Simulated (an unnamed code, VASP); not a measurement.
**GaAs: VASP beside the unnamed code**

```
Ga As
1.0
    -0.07944    2.83864    2.83864
     2.83864   -0.07944    2.83864
     2.83864    2.83864   -0.07944
Ga As
1 1
Direct
  0.99829 0.99829 0.99829
  0.25171 0.25171 0.25171
```

Change from the starting cell: epitaxial_111 strain +3.0%.

Alike in both runs: task single point; functional r2SCAN; k mesh 8 × 8 × 8; occupations fermi-dirac, width 0.02 eV; no spin polarisation.

|  | VASP | unnamed code |
| --- | --- | --- |
| version | VASP 6.6.1 | unnamed code |
| potentials or method | VASP PAW PBE potentials, release 64 (Ga_d, As) | plane waves, PAW |
| plane-wave cutoff (eV) | 520 | 500 |
| valence electrons in the cell | 18 | 28 |

```csv
,VASP,unnamed code,unnamed code less VASP
pressure (GPa),-2.9,-3.0,-0.07
"traceless stress, the component that is largest in VASP (GPa)",1.50,1.50,-0.001
```

VASP's potentials were made for PBE, not for r2SCAN. The functional is the same, so the differences come from potentials, cutoffs and numerics. VASP's potentials hold 18 valence electrons a cell and the unnamed code's 28, so a difference there can come from the potentials and not from the codes.

Run times:

- unnamed code: 5.8 s of wall time on 2 threads of an AMD EPYC 7R13 (Zen 3), started by `dft run input.yaml --threads 2 --pin off --max-ram 29491MiB --backend cpu --events-out ev --progress --plain --runs-dir out`.

Each time is that of a single run on a shared host, so it is rough. A run may also have computed things that aren't shown. The unnamed code was a development build.
